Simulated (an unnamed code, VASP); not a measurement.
# CsLaS2 in VASP and in the unnamed code

```
CELL_PARAMETERS angstrom
2.16598 1.25053 8.10065
-2.16598 1.25053 8.10065
0.00000 -2.50106 8.10065
ATOMIC_POSITIONS crystal
Cs 0.00000 0.00000 0.00000
La 0.50000 0.50000 0.50000
S 0.22909 0.22909 0.22909
S 0.77091 0.77091 0.77091
```

Alike in both runs: task electric field gradients; functional LDA; k mesh 8 × 8 × 8; occupations fermi-dirac, width 0.03 eV; no spin polarisation.

|  | VASP | unnamed code |
| --- | --- | --- |
| version | VASP 6.6.1 | unnamed code |
| potentials or method | VASP PAW LDA potentials, release 64 (Cs_sv, La, S), cutoff 520 eV | all-electron PAW with datasets made for the crystal, scalar-relativistic |

```tsv
	VASP	unnamed code	unnamed code less VASP
gap on the k mesh at the Fermi level (eV)	2.30	2.31	+0.011
pressure (GPa)	-3.1	-3.1	0.00
traceless stress, the component that is largest in VASP (GPa)	-0.25	-0.26	-0.013
rms of the force components (eV/Å)	0.074	0.069	-0.0047
size of Vzz on the site where it differs most (V/Å²)	120.2	125.8	+5.61
```

LDA's correlation is that of Perdew and Zunger in VASP and of Perdew and Wang (1992) in the unnamed code. Atom by atom the forces differ by 0.005 eV/Å (rms over components). The unnamed code ran all-electron here, and VASP with PAW potentials.

Neither program's run includes spin-orbit coupling.

Time and hardware:

- unnamed code: 50 s of wall time on 1 thread of an Arm Neoverse V1, started by `dft run input.yaml --threads 1 --pin off --max-ram 4096MiB --backend cpu --events-out ev --progress --plain --runs-dir out`.

Each run was timed once on a shared host, so it is rough. A time includes anything else that the run computed. The unnamed code was a development build. These times show the scale of the cost.
